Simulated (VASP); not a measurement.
LiNbO3: single point with LDA

The system is LiNbO3.

```
Li Nb O
1.0
     2.58961    1.49511    4.69696
    -2.58961    1.49511    4.69696
     0.00000   -2.99022    4.69696
Li Nb O
2 2 6
Cartesian
  0.0000 0.0000 5.0253
  0.0000 0.0000 9.0656
  0.0000 0.0000 2.0402
  0.0000 0.0000 12.0507
  -1.0280 1.6252 8.1430
  -0.8935 -1.7029 8.1430
  1.9215 0.0777 8.1430
  1.0280 -1.6252 5.9479
  0.8935 1.7029 5.9479
  -1.9215 -0.0777 5.9479
```

```
Program                : VASP 6.6.1
Task                   : single point
Functional             : LDA
Potentials or basis    : VASP PAW LDA potentials, release 64 (Li_sv, Nb_sv, O)
Cutoff                 : 520 eV
k mesh                 : 6 × 6 × 6
Occupations            : gaussian, width 0.02 eV
Spin                   : no spin polarisation
Dipole correction      : no
Further INCAR settings : ALGO = Normal; EDIFF = 1e-06; NBANDS = 45
```

The largest force is 0.052 eV/Å and the band gap on the k mesh is 3.96 eV (least direct gap 3.97 eV).

Forces on the atoms (eV/Å):
```
Li   0.000  0.000 -0.009
Li   0.000  0.000  0.009
Nb   0.000  0.000  0.037
Nb   0.000  0.000 -0.037
O   -0.019 -0.038  0.030
O    0.042  0.003  0.030
O   -0.024  0.035  0.030
O    0.019  0.038 -0.030
O   -0.042 -0.003 -0.030
O    0.024 -0.035 -0.030
```

Levels at points of the mesh, in eV from the valence-band top:
```csv
k point,band 32,band 33,band 34,band 35,band 36,band 37
"(0.00, 0.00, 0.00)",-0.36,-0.22,-0.22,4.42,4.70,4.88
"(0.50, 0.00, 0.00)",-0.25,-0.18,-0.12,3.98,4.08,4.72
"(0.50, 0.50, 0.00)",-0.32,-0.21,-0.06,3.98,4.45,4.72
"(0.50, 0.50, 0.50)",-0.34,-0.34,-0.34,4.34,4.92,4.92
```

It took 3.5 min on 1 thread of Intel(R) Xeon(R) Platinum 8559C (Emerald Rapids), with other jobs on the host, peak memory 0.3 GiB.

 A k mesh can miss the band edges.
